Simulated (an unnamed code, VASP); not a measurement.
## One calculation of TaCl2F, two programs

```xyz
4
Lattice="3.3639 0.0000 0.0000 -1.6820 2.9133 0.0000 0.0000 0.0000 8.9188" Properties=species:S:1:pos:R:3 pbc="T T T"
Ta    0.0000    0.0000    0.0000
Cl    0.0000    0.0000    6.6712
Cl    0.0000    0.0000    2.2477
F     0.0000    0.0000    4.4594
```

Alike in both runs: functional PBE; k mesh 4 × 4 × 2; occupations gaussian, width 0.15 eV; no spin polarisation.

The unnamed code relaxed the structure, and its values are those at the end. VASP's run is a single point on that final structure, the one shown.

|  | VASP | unnamed code |
| --- | --- | --- |
| version | VASP 6.6.1 | unnamed code |
| potentials or method | VASP PAW PBE potentials, release 64 (Ta_pv, Cl, F) | scalar-relativistic, plane waves, PAW |
| plane-wave cutoff (eV) | 600 | 420 |
| valence electrons in the cell | 32 | 34 |

```tsv
	VASP	unnamed code	unnamed code less VASP
gap on the k mesh at the Fermi level (eV)	none	none	-
pressure (GPa)	-0.2	-0.1	+0.11
rms of the force components (eV/Å)	0.011	0.010	-0.0010
```

A gap of «none» marks a metal or a gap that the smearing closes. The functional is the same, so the differences come from potentials, cutoffs and numerics. VASP's potentials hold 32 valence electrons a cell and the unnamed code's 34, so a difference there can come from the potentials and not from the codes.

The k mesh is coarse, so the values compare programs but aren't converged. Neither program's run includes spin-orbit coupling.

Time and hardware:

- unnamed code: 18 s of wall time on 1 thread of an Arm Neoverse V1, started by `dft run input.yaml --threads 1 --pin off --max-ram 2560MiB --backend cpu --events-out ev --progress --plain --runs-dir out`.

Each time is that of a single run on a host shared with other jobs, which can slow it. The unnamed code's time covers its whole relaxation, of 10 steps. The unnamed code was a development build. These times show the scale of the cost.
